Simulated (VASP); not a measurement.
Input of a VASP 6.6.1 run:

INCAR

```
ALGO = Normal
EDIFF = 1E-6
ENCUT = 500
GGA_COMPAT = False
ISIF = 2
ISMEAR = 0
LASPH = True
LCHARG = False
LREAL = False
LWAVE = False
NBANDS = 18
NELM = 120
PREC = Accurate
SIGMA = 0.1
```

KPOINTS

```
k-points
0
Gamma
  8 8 8
```

Contents of POSCAR:

```
Si2Mo
1.0
   -1.5950000000      1.5950000000      3.9050000000
    1.5950000000     -1.5950000000      3.9050000000
    1.5950000000      1.5950000000     -3.9050000000
Mo Si
1 2
Direct
    0.0000000000      0.0000000000      0.0000000000
    0.3350000000      0.3350000000      0.0000000000
    0.6650000000      0.6650000000      0.0000000000
```

Potentials or basis: VASP PAW LDA potentials, release 64 (Mo_sv, Si).

Run with:

```bash
$ cat potpaw_LDA.64/Mo_sv/POTCAR potpaw_LDA.64/Si/POTCAR > POTCAR
$ mpirun -np 1 vasp_std > vasp.out
```

Q: Predict the band gap on the k mesh.

A: Zero (bands 11 and 12 overlap by 0.97 eV).

Q: What does it give for the pressure?

A: -2.6 GPa.

Q: What does it give for the largest force?

A: 0.081 eV/Å.

Stress tensor (GPa, compression positive):
```
-2.47  0.00  0.00
 0.00 -2.47  0.00
 0.00  0.00 -2.79
```

Timing: the LDA single point behind this (3 atoms in its input) took 80 s of wall time on one MPI rank of Intel Xeon 8481C. The host was shared, so the time is rough.
